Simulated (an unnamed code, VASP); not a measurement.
# CaS in VASP and in the unnamed code

```
Ca S
1.0
     0.00000    2.89876    2.89876
     2.89876    0.00000    2.89876
     2.89876    2.89876    0.00000
Ca S
1 1
Direct
  0.00000 0.00000 0.00000
  0.50000 0.50000 0.50000
```

Alike in both runs: task single point; functional LDA; k mesh 8 × 8 × 8; occupations fermi-dirac, width 0.05 eV; no spin polarisation.

```csv
,VASP,unnamed code
version,VASP 6.6.1,unnamed code
potentials or method,"VASP PAW LDA potentials, release 64 (Ca_sv, S)",unnamed-code PAW
plane-wave cutoff (eV),500,420
valence electrons in the cell,16,16
```

|  | VASP | unnamed code | unnamed code less VASP |
| --- | --- | --- | --- |
| gap on the k mesh at the Fermi level (eV) | 2.26 | 2.26 | +0.009 |
| least direct gap on the mesh (eV) | 3.04 | 3.05 | +0.009 |
| pressure (GPa) | -6.3 | -6.4 | -0.14 |

LDA's correlation is that of Perdew and Zunger in VASP and of Perdew and Wang (1992) in the unnamed code.

How long it took:

|  | VASP | unnamed code |
| --- | --- | --- |
| wall time | not given | 1.2 s |
| run on | 1 core | 1 thread |
| processor | Intel Xeon 8259CL | Intel Xeon at 2.3 GHz |
| launch command | `mpirun -np 1 vasp_std > vasp.out` | `dft run input.yaml --threads 1 --pin off --max-ram 3584MiB --backend cpu --events-out ev --progress --plain --runs-dir out` |

Each time is that of a single run on a host shared with other jobs, which can slow it. A run may also have computed things that aren't shown. The unnamed code was a development build. These times show the scale of the cost.
